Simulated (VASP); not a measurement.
# MgSi10N16 (a cell with a defect) in VASP: single point with PBE

Aim: the single point of MgSi10N16 (a cell with a defect) with PBE.

Everything below comes from runs of VASP 6.6.1. Logs are shortened: lines on timing, memory, paths and dates and some standing lists are left out, and cuts for length are marked.

## 1. The cell of the first run

The cell holds a defect, 27 atoms: a = 7.664 Å, b = 7.664 Å, c = 5.853 Å, α = 90.00°, β = 90.00°, γ = 120.00°.

## 2. Single point, PBE

The input, INCAR:

```
PREC = Accurate
ENCUT = 520
EDIFF = 1E-6
ISMEAR = -1
SIGMA = 0.01
LREAL = False
LASPH = True
NELM = 120
ALGO = Normal
ISIF = 2
LWAVE = False
LCHARG = False
GGA = PE
NBANDS = 80
NELECT = 128.0
GGA_COMPAT = False
```

The input, KPOINTS:

```
Automatic mesh
0
Gamma
  1 1 1
```

The input, POSCAR:

```
MgSi10N16
1.0
    7.6639217100      0.0000000000      0.0000000000
   -3.8319608600      6.6371509000      0.0000000000
    0.0000000000      0.0000000000      5.8525451500
Si Mg N
10 1 16
Direct
    0.2357782816      0.8277279354      0.3762325205
    0.8322829630      0.5966816752      0.1264558636
    0.1776617674      0.3918145462      0.3806914912
    0.5981324103      0.7766915684      0.3750477051
    0.7770943065      0.1858348363      0.1166495464
    0.2333186866      0.8302884984      0.8662760044
    0.8235744556      0.5884372970      0.6189547875
    0.1714268191      0.4136569768      0.8754297545
    0.5283631345      0.6392714923      0.8744984777
    0.7675669311      0.1892130560      0.6325929941
    0.4010321947      0.2312311845      0.1382158796
    0.3396820224      0.6623052614      0.3705195666
    0.6924743643      0.3485046801      0.1336608351
    0.9710451384      0.6851723796      0.3734839690
    0.2924530427      0.9392067126      0.1201761218
    0.6756787123      0.7047606900      0.1276964595
    0.2515848401      0.2311386037      0.3934623348
    0.0359910094      0.3482343322      0.1235584321
    0.7126506314      0.0388600897      0.3734244805
    0.3267056957      0.6716303419      0.8740318692
    0.6799383827      0.3454134257      0.6111001775
    0.9644386032      0.6827079593      0.8721287621
    0.2991304970      0.9413374508      0.6217825758
    0.6735803766      0.7057298131      0.6218430300
    0.3748720954      0.3841938539      0.8850889899
    0.0322685263      0.3522048252      0.6301669620
    0.7259301838      0.0592855973      0.8741705591
```

Potentials or basis: VASP PAW PBE potentials, release 64 (Si, Mg, N).

Command:

```bash
$ cat potpaw_PBE.64/Si/POTCAR potpaw_PBE.64/Mg/POTCAR potpaw_PBE.64/N/POTCAR > POTCAR
$ mpirun -np 1 vasp_gam > vasp.out
```

OUTCAR:

```text
PREC = Accurate
   ENCUT = 520
   EDIFF = 1E-6
   ISMEAR = -1
   LREAL = False
   LASPH = True
   NELM = 120
   ISIF = 2
   GGA = PE
   NELECT = 128.0

 ion  position               nearest neighbor table
   1  0.236  0.828  0.376-  23 1.62  15 1.67  14 1.76  12 1.80   6 2.87   6 2.98   4 2.99  11 3.03
                             2 3.06   7 3.09   3 3.14
   2  0.832  0.597  0.126-  13 1.65  14 1.72  22 1.73  16 1.77   7 2.88   9 2.91   5 2.96   7 2.97
                             1 3.06   6 3.08  11 3.08   4 3.12
   3  0.178  0.392  0.381-  17 1.59  26 1.77  18 1.79  12 1.81   8 2.90  11 2.93   8 2.96   5 3.08
                             4 3.10  10 3.10   1 3.14
   4  0.598  0.777  0.375-  12 1.72  24 1.74  19 1.74  16 1.76   1 2.99   9 3.06   9 3.07   3 3.10
                             7 3.10   5 3.11   2 3.12  10 3.14
   5  0.777  0.186  0.117-  27 1.65  13 1.67  18 1.74  19 1.79  10 2.83   2 2.96   8 2.98  10 3.02
                            11 3.07   3 3.08   4 3.11
   6  0.233  0.830  0.866-  23 1.61  15 1.65  20 1.69  22 1.79   1 2.87   1 2.98   8 2.98   2 3.08
                             7 3.09  11 3.11
   7  0.824  0.588  0.619-  21 1.62  14 1.75  22 1.76  24 1.78  10 2.87   2 2.88   9 2.90   2 2.97
                             1 3.09   6 3.09   4 3.10
   8  0.171  0.414  0.875-  25 1.68  18 1.71  26 1.71  20 1.72   9 2.40   3 2.90   3 2.96   5 2.98
                             6 2.98  10 3.04  11 3.14
   9  0.528  0.639  0.874-  20 1.68  25 1.71  24 1.77  16 1.78   8 2.40   7 2.90   2 2.91   4 3.06
                             4 3.07  11 3.17
  10  0.768  0.189  0.633-  21 1.64  27 1.67  26 1.77  19 1.82   5 2.83   7 2.87   5 3.02   8 3.04
                             3 3.10   4 3.14
  11  0.401  0.231  0.138-  17 1.88  13 1.95  25 1.96  15 1.96   3 2.93   1 3.03   5 3.07   2 3.08
                             6 3.11   8 3.14   9 3.17
  12  0.340  0.662  0.371-   4 1.72   1 1.80   3 1.81
  13  0.692  0.349  0.134-   2 1.65   5 1.67  11 1.95
  14  0.971  0.685  0.373-   2 1.72   7 1.75   1 1.76
  15  0.292  0.939  0.120-   6 1.65   1 1.67  11 1.96
  16  0.676  0.705  0.128-   4 1.76   2 1.77   9 1.78
  17  0.252  0.231  0.393-   3 1.59  11 1.88
  18  0.036  0.348  0.124-   8 1.71   5 1.74   3 1.79
  19  0.713  0.039  0.373-   4 1.74   5 1.79  10 1.82
  20  0.327  0.672  0.874-   9 1.68   6 1.69   8 1.72
  21  0.680  0.345  0.611-   7 1.62  10 1.64
  22  0.964  0.683  0.872-   2 1.73   7 1.76   6 1.79
  23  0.299  0.941  0.622-   6 1.61   1 1.62
  24  0.674  0.706  0.622-   4 1.74   9 1.77   7 1.78
  25  0.375  0.384  0.885-   8 1.68   9 1.71  11 1.96
  26  0.032  0.352  0.630-   8 1.71   3 1.77  10 1.77
  27  0.726  0.059  0.874-   5 1.65  10 1.67

  LATTYP: Found a hexagonal cell.
 ALAT       =     7.6639217100
 C/A-ratio  =     0.7636488695

  Lattice vectors:

 A1 = (   7.6639217100,   0.0000000000,   0.0000000000)
 A2 = (  -3.8319608600,   6.6371509000,   0.0000000000)
 A3 = (   0.0000000000,   0.0000000000,   5.8525451500)

Analysis of symmetry for initial positions (statically):
=====================================================================
 Subroutine PRICEL returns:
 Original cell was already a primitive cell.

 Routine SETGRP: Setting up the symmetry group for a
 hexagonal supercell.

 Subroutine GETGRP returns: Found  1 space group operations
 (whereof  1 operations were pure point group operations)
 out of a pool of 24 trial point group operations.

The static configuration has the point symmetry C_1 .

Analysis of symmetry for dynamics (positions and initial velocities):
=====================================================================
 Subroutine PRICEL returns:
 Original cell was already a primitive cell.

 Routine SETGRP: Setting up the symmetry group for a
 hexagonal supercell.

 Subroutine GETGRP returns: Found  1 space group operations
 (whereof  1 operations were pure point group operations)
 out of a pool of 24 trial point group operations.

The dynamic configuration has the point symmetry C_1 .

 Subroutine INISYM returns: Found  1 space group operations
 (whereof  1 operations are pure point group operations),
 and found     1 'primitive' translations

----------------------------------------------------------------------------------------

                                     Primitive cell

  volume of cell :     297.6991

  direct lattice vectors                    reciprocal lattice vectors
     7.663921710  0.000000000  0.000000000     0.130481500  0.075333529  0.000000000
    -3.831960860  6.637150900  0.000000000     0.000000000  0.150667058  0.000000000
     0.000000000  0.000000000  5.852545150     0.000000000  0.000000000  0.170865833

  length of vectors
     7.663921710  7.663921718  5.852545150     0.150667058  0.150667058  0.170865833

  position of ions in fractional coordinates (direct lattice)
     0.235778282  0.827727935  0.376232520
     0.832282963  0.596681675  0.126455864
     0.177661767  0.391814546  0.380691491
     0.598132410  0.776691568  0.375047705
     0.777094306  0.185834836  0.116649546
     0.233318687  0.830288498  0.866276004
[... 19 lines left out ...]
     0.032268526  0.352204825  0.630166962
     0.725930184  0.059285597  0.874170559

  ion indices of the primitive-cell ions
   primitive index   ion index
                 1           1
                 2           2
                 3           3
                 4           4
                 5           5
                 6           6
[... 19 lines left out ...]
                26          26
                27          27

----------------------------------------------------------------------------------------

 KPOINTS: Automatic mesh

Automatic generation of k-mesh.
 Grid dimensions read from file:
 generate k-points for:    1    1    1

 Generating k-lattice:

  Cartesian coordinates                     Fractional coordinates (reciprocal lattice)
     0.130481500  0.075333529  0.000000000     1.000000000 -0.000000000  0.000000000
     0.000000000  0.150667058  0.000000000     0.000000000  1.000000000  0.000000000
     0.000000000  0.000000000  0.170865833     0.000000000  0.000000000  1.000000000

  Length of vectors
     0.150667058  0.150667058  0.170865833

  Shift w.r.t. Gamma in fractional coordinates (k-lattice)
     0.000000000  0.000000000  0.000000000

 Subroutine IBZKPT returns following result:
 ===========================================

 Found      1 irreducible k-points:

 Following reciprocal coordinates:
            Coordinates               Weight
  0.000000  0.000000  0.000000      1.000000
   k-points           NKPTS =      1   k-points in BZ     NKDIM =      1   number of bands    NBANDS=     80
   number of dos      NEDOS =    301   number of ions     NIONS =     27
   total plane-waves  NPLWV = 172800
   dimension x,y,z NGX =    60 NGY =   60 NGZ =   48
   dimension x,y,z NGXF=   120 NGYF=  120 NGZF=   96
   ions per type =              10   1  16
   NGX,Y,Z   is equivalent  to a cutoff of  13.02, 13.02, 13.63 a.u.
   NGXF,Y,Z  is equivalent  to a cutoff of  26.03, 26.03, 27.27 a.u.
 SYSTEM =  unknown system
   PREC   = accura    normal or accurate (medium, high low for compatibility)
   ISTART =      0    job   : 0-new  1-cont  2-samecut
   ICHARG =      2    charge: 1-file 2-atom 10-const
   ISPIN  =      1    spin polarized calculation?
   LNONCOLLINEAR =      F non collinear calculations
   LSORBIT =      F    spin-orbit coupling
   LASPH  =      T    aspherical Exc in radial PAW
   ENCUT  =  520.0 eV  38.22 Ry    6.18 a.u.  14.25 14.25 10.88*2*pi/ulx,y,z
   NELM   =    120;   NELMIN=  2; NELMDL= -5     # of ELM steps
   EDIFF  = 0.1E-05   stopping-criterion for ELM
   LREAL  =      F    real-space projection
   EDIFFG = 0.1E-04   stopping-criterion for IOM
   NSW    =      0    number of steps for IOM
   IBRION =     -1    ionic relax: 0-MD 1-quasi-New 2-CG
   NFREE  =      0    steps in history (QN), initial steepest desc. (CG)
   ISIF   =      2    stress and relaxation
   ISYM   =      2    0-nonsym 1-usesym 2-fastsym
   POTIM  = 0.5000    time-step for ionic-motion
   TEBEG  =    0.0;   TEEND  =   0.0 temperature during run
   PSTRESS=    0.0 pullay stress
   NELECT =     128.0000    total number of electrons
   NUPDOWN=      -1.0000    fix difference up-down
   EMIN   =  10.00;   EMAX   =-10.00  energy-range for DOS
   EFERMI =   0.00;   METHOD = LEGACY
   ISMEAR =    -1;   SIGMA  =   0.01  broadening in eV -4-tet -1-fermi 0-gaus
   EFERMI_NEDOS =   21; number of points for ismear=-14 and -15
   IALGO  =     38    algorithm
   IMIX   =      4    mixing-type and parameters
     AMIX     =   0.40;   BMIX     =  1.00
     AMIX_MAG =   1.60;   BMIX_MAG =  1.00
  volume/ion in A,a.u.               =      11.03        74.41
  Fermi-wavevector in a.u.,A,eV,Ry     =   1.235622  2.334987 20.772856  1.526762
  Thomas-Fermi vector in A             =   2.370264
   LORBIT       =      0    0 simple, 1 ext, 2 COOP (PROOUT), +10 PAW based schemes
   GGA     = PE    functional components
   LHFCALC =     F    Hartree Fock is set to
   AEXX    =    0.0000 exact exchange contribution
   IVDW    =     0    specifies the selected vdW correction
   LEPSILON=     F    determine dielectric tensor
   LRPA    =     F    only Hartree local field effects (RPA)
 non-spin polarized calculation
  energy-cutoff  :      520.00
  volume of cell :      297.70
 maximum number of plane-waves:      3992
 NGX is ok and might be reduce to    60
   NGX = 29   NGY = 29   NGZ = 21

 number of electron     127.9999999 magnetization

 Free energy of the ion-electron system (eV)
  ---------------------------------------------------
  ext. energy  EPLUGINS =         0.00000000
  ---------------------------------------------------
  free energy    TOTEN  =      -164.28556454 eV

  energy without entropy =     -164.28556454  energy(sigma->0) =     -164.28556454

 E-fermi :   7.2304     XC(G=0): -10.6768

 val. band max:        6.9583715450   @ k =   0.0000   0.0000   0.0000
 cond. band min:       9.0461705014   @ k =   0.0000   0.0000   0.0000
 fundamental gap:      2.0877989563
 Fermi energy:         7.2304265214

 k-point     1 :       0.0000    0.0000    0.0000
  band No.  band energies     occupation
      1     -12.7826      2.00000
      2     -11.4928      2.00000
      3     -11.0922      2.00000
      4     -11.0693      2.00000
      5     -10.4692      2.00000
      6     -10.2258      2.00000
[... 68 lines left out ...]
     75      12.3278      0.00000
     76      12.5592      0.00000
 [bands above 76 left out]

------------------------ aborting loop because EDIFF is reached ----------------------------------------

  FORCE on cell =-STRESS in cart. coord.  units (eV):
  Direction    XX          YY          ZZ          XY          YZ          ZX
  --------------------------------------------------------------------------------------
  -------------------------------------------------------------------------------------
  Total       82.2307940     76.0977644     85.8226639     -4.8962221      0.1641948      0.2177473
  in kB      442.5552956    409.5481389    461.8862662    -26.3508221      0.8836746      1.1718871
  external PRESSURE =     437.9965669 kB  Pullay stress =       0.0000000 kB

 VOLUME and BASIS-vectors are now :
 -----------------------------------------------------------------------------
  energy-cutoff  :      520.00
  volume of cell :      297.70
      direct lattice vectors                 reciprocal lattice vectors
     7.663921710  0.000000000  0.000000000     0.130481500  0.075333529  0.000000000
    -3.831960860  6.637150900  0.000000000     0.000000000  0.150667058  0.000000000
     0.000000000  0.000000000  5.852545150     0.000000000  0.000000000  0.170865833

 POSITION                                       TOTAL-FORCE (eV/Angst)
 -----------------------------------------------------------------------------------
     -1.36483      5.49376      2.20192        -0.009354     -0.006488     -0.012831
      4.09209      3.96027      0.74009        -0.010063      0.026013      0.001475
     -0.13983      2.60053      2.22801        -0.055089      0.049908     -0.002110
      1.60779      5.15502      2.19498         0.016840      0.002274     -0.000224
      5.24348      1.23341      0.68270         0.002303     -0.010353      0.019089
     -1.39350      5.51075      5.06992         0.009281     -0.014921      0.010961
[... 19 lines left out ...]
     -1.10233      2.33764      3.68808         0.008053     -0.002531      0.000217
      5.33629      0.39349      5.11612         0.003151      0.002850     -0.003033
 -----------------------------------------------------------------------------------
    total drift:                                0.000088     -0.000730     -0.000696

  FREE ENERGIE OF THE ION-ELECTRON SYSTEM (eV)
  ---------------------------------------------------
  free  energy   TOTEN  =      -164.2855645370 eV

  energy  without entropy=     -164.2855645370  energy(sigma->0) =     -164.28556454
```

It took 92 s on 1 thread of Intel Xeon (Emerald Rapids), shared host; peak memory 0.38 GiB.

What came out:

```
Free energy   : -164.2856 eV
Largest force : 0.074 eV/Å
```

Forces in eV/Å, atoms in the order of the input:
```
Si  -0.009 -0.006 -0.013
Si  -0.010  0.026  0.001
Si  -0.055  0.050 -0.002
Si   0.017  0.002  0.000
Si   0.002 -0.010  0.019
Si   0.009 -0.015  0.011
Si  -0.007  0.042 -0.002
Si  -0.019  0.000 -0.004
Si   0.019  0.028 -0.005
Si   0.009 -0.018 -0.013
Mg   0.006 -0.005 -0.009
N   -0.022 -0.012  0.001
N    0.020 -0.003  0.004
N    0.009  0.001 -0.001
N    0.002 -0.019 -0.007
N   -0.001 -0.011  0.003
N    0.022 -0.040  0.020
N    0.005  0.001  0.003
N   -0.003  0.013 -0.001
N   -0.026  0.014  0.000
N    0.005 -0.015 -0.006
N    0.010  0.003  0.002
N   -0.001 -0.002  0.003
N    0.000 -0.006 -0.003
N    0.008 -0.018  0.000
N    0.008 -0.003  0.000
N    0.003  0.003 -0.003
```

Levels at points of the mesh, in eV from the Fermi level:
| k point | band 60 | band 61 | band 62 | band 63 | band 64 | band 65 | band 66 | band 67 | band 68 | band 69 |
| --- | --- | --- | --- | --- | --- | --- | --- | --- | --- | --- |
| (0.00, 0.00, 0.00) | -1.81 | -1.21 | -1.06 | -1.00 | -0.27 | 1.82 | 2.47 | 2.62 | 3.14 | 3.38 |

Caveat: the k points lie up to 1.07 Å⁻¹ apart, too coarse for converged energies, forces and pressures; the cell carries a net charge on a neutralising background, which shifts energy and pressure; the cell is charged against a uniform background, so pressure and absolute levels hang on convention.
